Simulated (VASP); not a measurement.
The system is AlB2Sb3.

```
Al B Sb
1.0
    -2.67812    2.67812    4.81753
     2.67812   -2.67812    4.81753
     2.67812    2.67812   -4.81753
Al B Sb
1 2 3
Cartesian
  0.0000 0.0000 4.8175
  0.0000 2.6781 2.4088
  2.6781 0.0000 2.4088
  0.0000 2.6781 0.0000
  2.6781 0.0000 0.0000
  0.0000 0.0000 0.0000
```

The cell was generated, and may not be a known phase.

```yaml
Program: VASP 6.6.1
Task: relaxation of cell and atoms
Functional: PBE
Potentials_or_basis: VASP PAW PBE potentials, release 64 (Al, B, Sb)
Cutoff: 500 eV
k_mesh: 4 × 4 × 4
Occupations: gaussian, width 0.2 eV
Spin: no spin polarisation
```

At the start: pressure 10.6 GPa; volume 23.04 Å³/atom.

Task: Where does the relaxation end?

Result: Over 9 steps the energy falls by 317.9 meV/atom and the volume is 27.50 Å³/atom (+19.4 %); space group I4/mmm (No. 139, to 0.1 Å) before and after.

Step by step:
```
step  energy change (eV)  largest force (eV/Å)  pressure (GPa)  volume (Å³)
   1              0.0000                0.0000           10.58       138.21
   2             -1.6663                0.0000           -1.53       169.79
   3             -1.6875                0.0000           -2.13       172.93
   4             -1.6757                0.0000           -3.13       179.26
   5             -1.6913                0.0000           -2.43       174.62
   6             -1.8991                0.0000           -0.35       166.68
   7             -1.9006                0.0000           -0.56       167.20
   8             -1.9005                0.0000           -0.63       167.35
   9             -1.9076                0.0000           -0.17       164.98
```

Final structure:
```xyz
6
Lattice="-3.0511 3.0511 4.4305 3.0511 -3.0511 4.4305 3.0511 3.0511 -4.4305" Properties=species:S:1:pos:R:3 pbc="T T T"
Al    3.0511    3.0511    0.0000
B     0.0000    3.0511    2.2153
B     3.0511    0.0000    2.2153
Sb    3.0511    0.0000    4.4305
Sb    0.0000    3.0511    4.4305
Sb    3.0511    3.0511    4.4305
```

Caveat: the volume moved by over 15 % at a fixed basis, so the end points are rough.

The PBE cell relaxation behind this (6 atoms in its input) took 7.6 min (wall time) on one MPI rank of Intel Xeon 8481C. Command: `mpirun -np 1 vasp_std > vasp.out`. The host was shared, so the time is rough.
